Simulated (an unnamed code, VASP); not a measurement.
**One calculation of Be, two programs**

```
Be
1.0
     2.31964    0.00000    0.00000
    -1.15982    2.00887    0.00000
     0.00000    0.00000    3.63465
Be
2
Direct
  0.33333 0.66667 0.25000
  0.66666 0.33333 0.75000
```

Alike in both runs: task single point; functional r2SCAN; k mesh 16 × 16 × 9; no spin polarisation.

|  | VASP | unnamed code |
| --- | --- | --- |
| version | VASP 6.6.1 | unnamed code |
| potentials or method | VASP PAW PBE potentials, release 64 (Be) | PAW plane waves |
| plane-wave cutoff (eV) | 520 | 500 |
| occupations | fermi-dirac, width 0.1 eV | fermi-dirac |
| valence electrons in the cell | 4 | 4 |

|  | VASP | unnamed code | unnamed code less VASP |
| --- | --- | --- | --- |
| pressure (GPa) | -7.4 | -7.6 | -0.15 |
| traceless stress, the component that is largest in VASP (GPa) | 0.20 | 0.15 | -0.051 |

VASP's potentials were made for PBE, not for r2SCAN. The unnamed code's warnings: structure snapped to symmetry.
